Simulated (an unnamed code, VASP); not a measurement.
## One calculation of RbHg, two programs

The input INCAR:

```
ALGO = Normal ; EDIFF = 1E-7
EDIFFG = -0.04 ; ENCUT = 550
GGA = PE ; GGA_COMPAT = F
IBRION = 2 ; ISIF = 3
ISMEAR = 0 ; LASPH = T
LCHARG = F ; LREAL = F
LWAVE = F ; NELM = 120
NELMIN = 4 ; NSW = 90
PREC = Accurate ; SIGMA = 0.1
```

Contents of KPOINTS:

```
k-points
0
Gamma
  4 4 4
```

File POSCAR:

```
RbHg
1.0
    0.0000000000      3.3207344500      3.3207344500
    3.3207344500      0.0000000000      3.3207344500
    3.3207344500      3.3207344500      0.0000000000
Rb Hg
1 1
Direct
    0.7500000000      0.7500000000      0.7500000000
    0.0000000000      0.0000000000      0.0000000000
```

Input for the unnamed code:

```yaml
crystal:
  lattice:
    - [0.0, 3.32073445, 3.32073445]
    - [3.32073445, 0.0, 3.32073445]
    - [3.32073445, 3.32073445, 0.0]
  atoms:
    - { symbol: Rb, position: [0.75, 0.75, 0.75] }
    - { symbol: Hg, position: [0.0, 0.0, 0.0] }
basis:
  ecutwfc: 420
kpoints:
  mp_grid: { grid: [4, 4, 4] }
hamiltonian:
  xc: pbe
scf:
  occupations: { method: gaussian, width: 0.1 }
  lower_state_search: "off"
output:
  forces: true
  stress: true
  eigenvalues: true
relax:
  adjacent_minimum: "off"
  f_tol: 0.04
  max_steps: 70
  cell: { stress_tol: 0.4 }
```

Change from the starting cell: species swapped into the GaP type (F-43m, No. 216).

Alike in both runs: task relaxation of cell and atoms; functional PBE; k mesh 4 × 4 × 4; occupations gaussian, width 0.1 eV; no spin polarisation.

|  | VASP | unnamed code |
| --- | --- | --- |
| version | VASP 6.6.1 | unnamed code |
| potentials or method | VASP PAW PBE potentials, release 64 (Rb_sv, Hg_sv_GW), cutoff 550 eV | scalar-relativistic, plane waves, PAW |
| valence electrons in the cell | 29 | 29 |

|  | VASP | unnamed code | unnamed code less VASP |
| --- | --- | --- | --- |
| gap on the k mesh at the Fermi level, each at its own relaxed structure (eV) | none | none | - |
| relaxed volume (Å³/atom) | 69.44 | 69.84 | +0.395 |
| relaxed length of the cell vector where the two differ most in proportion (Å) | 5.813 | 5.824 | +0.0110 |

A gap of «none» marks a metal or a gap that the smearing closes.

The k mesh is coarse, so the values compare programs but aren't converged. Spin-orbit coupling is off throughout. Noted on VASP's run: the volume moved by over 15 %.

How long it took:

- unnamed code: 29 s of wall time on 1 thread of an Arm Neoverse N1, started by `dft run input.yaml --threads 1 --pin off --max-ram 2560MiB --backend cpu --events-out ev --progress --plain --runs-dir out`.

Each run was timed once on a host shared with other jobs, which can slow it. The unnamed code's time covers its whole relaxation, of 9 steps. The unnamed code was a development build. These times show the scale of the cost.
